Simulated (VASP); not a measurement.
# BAs in VASP: single point with PBE+D4

Aim: the single point of BAs with PBE+D4.

Everything below comes from runs of VASP 6.6.1. Logs are shortened: lines on timing, memory, paths and dates and some standing lists are left out, and cuts for length are marked.

### Step 1. The cell of the first run

The cell holds a slab with vacuum, 2 atoms: a = 3.317 Å, b = 3.317 Å, c = 22.780 Å, α = 90.00°, β = 90.00°, γ = 120.00°.

### Step 2. Single point, PBE+D4

File INCAR:

```
SYSTEM = BAs
PREC = Accurate
ENCUT = 420
EDIFF = 1E-6
ISMEAR = 0
SIGMA = 0.04
LREAL = .FALSE.
LASPH = .TRUE.
NELM = 120
ALGO = Normal
ISIF = 2
LWAVE = .FALSE.
LCHARG = .FALSE.
LDIPOL = .TRUE.
IDIPOL = 3
DIPOL = 0.5 0.5 0.332
GGA = PE
IVDW = 13
NBANDS = 11
GGA_COMPAT = .FALSE.
NELMDL = -8
```

File KPOINTS:

```
Automatic mesh
0
G
  12 12 1
  0 0 0
```

File POSCAR:

```
BAs
1.0
    3.3172987656      0.0000000000      0.0000000000
   -1.6586493828      2.8728650030      0.0000000000
    0.0000000000      0.0000000000     22.7800000000
B As
1 1
Direct
    0.3333333333      0.6666666667      0.3317037085
    0.6666666667      0.3333333333      0.3323146547
```

Potentials or basis: VASP PAW PBE potentials, release 64 (B, As).

The run is started by

```
cat potpaw_PBE.64/B/POTCAR potpaw_PBE.64/As/POTCAR > POTCAR
mpirun -np 1 vasp_std > vasp.out
```

OUTCAR:

```text
SYSTEM = BAs
   PREC = Accurate
   ENCUT = 420
   EDIFF = 1E-6
   ISMEAR = 0
   LREAL = .FALSE.
   LASPH = .TRUE.
   NELM = 120
   ISIF = 2
   GGA = PE
   IVDW = 13
   NELMDL = -8

 ion  position               nearest neighbor table
   1  0.333  0.667  0.332-   2 1.92   2 1.92   2 1.92
   2  0.667  0.333  0.332-   1 1.92   1 1.92   1 1.92

  LATTYP: Found a hexagonal cell.
 ALAT       =     3.3172987656
 C/A-ratio  =     6.8670329716

  Lattice vectors:

 A1 = (   3.3172987656,   0.0000000000,   0.0000000000)
 A2 = (  -1.6586493828,   2.8728650030,   0.0000000000)
 A3 = (   0.0000000000,   0.0000000000,  22.7800000000)

Analysis of symmetry for initial positions (statically):
=====================================================================
 Subroutine PRICEL returns:
 Original cell was already a primitive cell.

 Routine SETGRP: Setting up the symmetry group for a
 hexagonal supercell.

 Subroutine GETGRP returns: Found  6 space group operations
 (whereof  6 operations were pure point group operations)
 out of a pool of 24 trial point group operations.

The static configuration has the point symmetry C_3v.

Analysis of symmetry for dynamics (positions and initial velocities):
=====================================================================
 Subroutine PRICEL returns:
 Original cell was already a primitive cell.

 Routine SETGRP: Setting up the symmetry group for a
 hexagonal supercell.

 Subroutine GETGRP returns: Found  6 space group operations
 (whereof  6 operations were pure point group operations)
 out of a pool of 24 trial point group operations.

The dynamic configuration has the point symmetry C_3v.

 Subroutine INISYM returns: Found  6 space group operations
 (whereof  6 operations are pure point group operations),
 and found     1 'primitive' translations

----------------------------------------------------------------------------------------

                                     Primitive cell

  volume of cell :     217.0969

  direct lattice vectors                    reciprocal lattice vectors
     3.317298766  0.000000000  0.000000000     0.301450087  0.174042289  0.000000000
    -1.658649383  2.872865003  0.000000000     0.000000000  0.348084577  0.000000000
     0.000000000  0.000000000 22.780000000     0.000000000  0.000000000  0.043898156

  length of vectors
     3.317298766  3.317298766 22.780000000     0.348084577  0.348084577  0.043898156

[... 88 lines left out ...]
   EFERMI =   0.00;   METHOD = LEGACY
   ISMEAR =     0;   SIGMA  =   0.04  broadening in eV -4-tet -1-fermi 0-gaus
   EFERMI_NEDOS =   21; number of points for ismear=-14 and -15
   IALGO  =     38    algorithm
   IMIX   =      4    mixing-type and parameters
     AMIX     =   0.40;   BMIX     =  1.00
     AMIX_MAG =   1.60;   BMIX_MAG =  1.00
  volume/ion in A,a.u.               =     108.55       732.52
  Fermi-wavevector in a.u.,A,eV,Ry     =   0.544779  1.029483  4.037993  0.296784
  Thomas-Fermi vector in A             =   1.573853
   LORBIT       =      0    0 simple, 1 ext, 2 COOP (PROOUT), +10 PAW based schemes
   GGA     = PE    functional components
   LHFCALC =     F    Hartree Fock is set to
   AEXX    =    0.0000 exact exchange contribution
   IVDW    =    13    specifies the selected vdW correction
   LEPSILON=     F    determine dielectric tensor
   LRPA    =     F    only Hartree local field effects (RPA)
 non-spin polarized calculation
 Gauss-broadening in eV      SIGMA  =   0.04
  energy-cutoff  :      420.00
  volume of cell :      217.10
 maximum number of plane-waves:      4313
 NGX is ok and might be reduce to    24
   NGX = 11   NGY = 11   NGZ = 77

 number of electron       8.0000001 magnetization

 dipolmoment           0.000000      0.000000     -0.000713 electrons x Angstroem

 Free energy of the ion-electron system (eV)
  ---------------------------------------------------
  ext. energy  EPLUGINS =         0.00000000
  ---------------------------------------------------
  free energy    TOTEN  =       -10.59286763 eV

  energy without entropy =      -10.59286763  energy(sigma->0) =      -10.59286763

 E-fermi :  -3.2596     XC(G=0):  -1.9180

 val. band max:       -3.4806651486   @ k =   0.3333   0.3333   0.0000
 cond. band min:      -2.7772007867   @ k =   0.3333   0.3333   0.0000
 fundamental gap:      0.7034643619
 Fermi energy:        -3.2596113411

 k-point     1 :       0.0000    0.0000    0.0000
  band No.  band energies     occupation
      1     -17.6185      2.00000
      2      -7.6635      2.00000
      3      -4.9577      2.00000
      4      -4.9577      2.00000
      5       0.0383      0.00000
      6       1.0244      0.00000
      7       1.0655      0.00000
      8       1.4141      0.00000
      9       1.5416      0.00000
     10       1.5416      0.00000
     11       2.1011      0.00000
[... 239 lines left out ...]
 k-point    19 :       0.3333    0.3333    0.0000
  band No.  band energies     occupation
      1     -14.5057      2.00000
      2     -11.5188      2.00000
      3      -9.7370      2.00000
      4      -3.4807      2.00000
      5      -2.7772      0.00000
      6       2.8946      0.00000
      7       3.4423      0.00000
      8       5.1515      0.00000
      9       5.8775      0.00000
     10       6.2613      0.00000
     11       6.9450      0.00000

------------------------ aborting loop because EDIFF is reached ----------------------------------------

 vacuum level on the upper side and lower side of the slab       (xc-potential included)        -0.016        -0.002

  DFT-D4 for vdW energy calculation

  Edisp (eV):   -0.33503

  FORCE on cell =-STRESS in cart. coord.  units (eV):
  Direction    XX          YY          ZZ          XY          YZ          ZX
  --------------------------------------------------------------------------------------
  -------------------------------------------------------------------------------------
  Total       1.95934     1.95934    -0.00674     0.00000     0.00000     0.00000
  in kB      14.45997    14.45997    -0.04971     0.00000     0.00000     0.00000
  external pressure =        9.62 kB  Pullay stress =        0.00 kB

 VOLUME and BASIS-vectors are now :
 -----------------------------------------------------------------------------
  energy-cutoff  :      420.00
  volume of cell :      217.10
      direct lattice vectors                 reciprocal lattice vectors
     3.317298766  0.000000000  0.000000000     0.301450087  0.174042289  0.000000000
    -1.658649383  2.872865003  0.000000000     0.000000000  0.348084577  0.000000000
     0.000000000  0.000000000 22.780000000     0.000000000  0.000000000  0.043898156

 POSITION                                       TOTAL-FORCE (eV/Angst)
 -----------------------------------------------------------------------------------
     -0.00000      1.91524      7.55621        -0.000000      0.000000      0.012636
      1.65865      0.95762      7.57013         0.000000      0.000000     -0.012636
 -----------------------------------------------------------------------------------
    total drift:                                0.000000     -0.000000      0.000023

  FREE ENERGIE OF THE ION-ELECTRON SYSTEM (eV)
  ---------------------------------------------------
  free  energy   TOTEN  =       -10.9279020748 eV

  energy  without entropy=      -10.9279020748  energy(sigma->0) =      -10.92790207

 vacuum level on the upper side and lower side of the slab         1.304         1.318
```

Wall time 26 s (1 thread of Intel Xeon 6975P-C (Granite Rapids), shared host); peak memory 0.27 GiB.

What came out:

| Quantity | Value |
| --- | --- |
| Free energy | -10.9279 eV |
| Largest force | 0.013 eV/Å |
| Band gap on the k mesh | 0.70 eV |
| Dispersion energy per atom | -0.168 eV |

Forces in eV/Å, atoms in the order of the input:
```
B    0.000  0.000  0.013
As   0.000  0.000 -0.013
```
